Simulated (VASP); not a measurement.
Set up this calculation in VASP 6.6.1, as the native input.

```yaml
Task: relaxation of cell and atoms
Functional: RPBE
Potentials_or_basis: VASP PAW PBE potentials, release 64 (Hg_sv_GW)
Cutoff: 550 eV
k_mesh: 9 × 9 × 9
Occupations: fermi-dirac, width 0.1 eV
Spin: no spin polarisation
Dipole_correction: no
Further_INCAR_settings: ALGO = Normal; EDIFF = 1e-07; IBRION = 2; EDIFFG = -0.01; NSW = 80; ISIF = 3
```

The structure of Hg lies in POSCAR:

```
Hg
1.0
    0.0000000000      3.1463715427      3.1463715427
    3.1463715427      0.0000000000      3.1463715427
    3.1463715427      3.1463715427      0.0000000000
Hg
2
Direct
    0.1250000000      0.1250000000      0.1250000000
    0.8750000000      0.8750000000      0.8750000000
```

These files were run (other wordings do the same):

INCAR

```
SYSTEM = Hg
PREC = Accurate ; ENCUT = 550
EDIFF = 1E-7 ; ISMEAR = -1
SIGMA = 0.1 ; LREAL = .False.
LASPH = .True. ; NELM = 120
ALGO = Normal ; ISIF = 3
LWAVE = .False. ; LCHARG = .False.
GGA = RP ; IBRION = 2
NSW = 80 ; EDIFFG = -0.01
GGA_COMPAT = .False. ; NELMIN = 4
```

KPOINTS

```
regular mesh
0
Gamma
  9 9 9
  0 0 0
```

Potentials or basis: VASP PAW PBE potentials, release 64 (Hg_sv_GW).

Run with:

```console
$ cat potpaw_PBE.64/Hg_sv_GW/POTCAR > POTCAR
$ mpirun -np 1 vasp_std > vasp.out
```

Results of the run:

| Quantity | Value |
| --- | --- |
| Relaxed volume | 45.97 Å³/atom |
| Relaxed cell | a = 5.066 Å, b = 5.066 Å, c = 5.066 Å, α = 60.00°, β = 60.00°, γ = 60.00° |
| Space group after relaxing (to 0.1 Å) | Fd-3m (No. 227) |
| Energy gained by relaxing | 264.5 meV/atom |
| Ionic steps | 5 |
| Pressure after relaxing | 0.0 GPa |
| Band gap on the k mesh | zero (bands 20 and 21 overlap by 0.93 eV) |

Caveat: the volume moved by over 15 % at a fixed basis, so the end points are rough; the PAW data sets were made with another functional, which shifts forces and pressure a little; spin-orbit coupling is left out, which moves the levels of the heavy elements.

Wall time 7 min on 1 thread of AMD EPYC 7R43 64-Core Processor (Zen 3), with other jobs on the host, peak memory 0.2 GiB.
